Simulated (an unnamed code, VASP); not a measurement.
**Two plane-wave programs on SnTe**

```
Sn Te
1.0
     0.00000    3.20500    3.20500
     3.20500    0.00000    3.20500
     3.20500    3.20500    0.00000
Sn Te
1 1
Direct
  0.00000 0.00000 0.00000
  0.50000 0.50000 0.50000
```

Alike in both runs: task single point; functional PBE; k mesh 8 × 8 × 8; occupations fermi-dirac, width 0.1 eV; no spin polarisation.

|  | VASP | unnamed code |
| --- | --- | --- |
| version | VASP 6.6.1 | unnamed-code development build |
| potentials or method | VASP PAW PBE potentials, release 64 (Sn_d, Te), cutoff 500 eV | plane waves, PAW datasets (generated hard set |
| valence electrons in the cell | 20 | 38 |

|  | VASP | unnamed code | unnamed code less VASP |
| --- | --- | --- | --- |
| gap on the k mesh at the Fermi level (eV) | 0.05 | 0.05 | 0.000 |

VASP's potentials hold 20 valence electrons a cell and the unnamed code's 38, so a difference there can come from the potentials and not from the codes.

Neither program's run includes spin-orbit coupling.

Command: `mpirun -np 1 vasp_std > vasp.out`.
